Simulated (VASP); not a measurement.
Here is a VASP 6.6.1 calculation.

INCAR

```
PREC     = Accurate       # precision mode
ENCUT    = 400            # plane-wave cutoff, eV
EDIFF    = 1E-6           # SCF threshold, eV
ISMEAR   = 0              # smearing method
SIGMA    = 0.03           # smearing width, eV
LREAL    = F              # projectors in reciprocal space
LASPH    = T              # aspherical terms in the spheres
NELM     = 120            # most SCF steps
ALGO     = Normal         # electronic algorithm
ISIF     = 2              # what is computed and relaxed
LWAVE    = F              # write WAVECAR
LCHARG   = F              # write CHGCAR
LDIPOL   = T            
IDIPOL   = 3            
DIPOL    = 0.5 0.5 0.289
GGA      = PE             # functional
NBANDS   = 12             # bands
GGA_COMPAT= F            
NELMDL   = -8
```

The input KPOINTS:

```
regular mesh
0
Gamma
  12 12 1
```

File POSCAR:

```
As
1.0
    3.6048451408      0.0000000000      0.0000000000
   -1.8024225704      3.1218874686      0.0000000000
    0.0000000000      0.0000000000     26.6000000028
As
2
Direct
    0.3333333333      0.6666666667      0.2633235159
    0.6666666667      0.3333333333      0.3156238524
```

Potentials or basis: VASP PAW PBE potentials, release 64 (As).

Run with:

```bash
$ cat potpaw_PBE.64/As/POTCAR > POTCAR
$ mpirun -np 1 vasp_std > vasp.out
```

Q: Predict the largest force.

A: 0.085 eV/Å.

Q: Estimate the band gap on the k mesh.

A: 1.64 eV (least direct gap 1.95 eV).

Forces on the atoms (eV/Å):
```
As   0.000  0.000 -0.085
As   0.000  0.000  0.085
```

Time and hardware: the PBE single point behind this (2 atoms in its input) took 52 s of wall time on one MPI rank of Intel Xeon 8481C. The host was shared, so the time is rough.
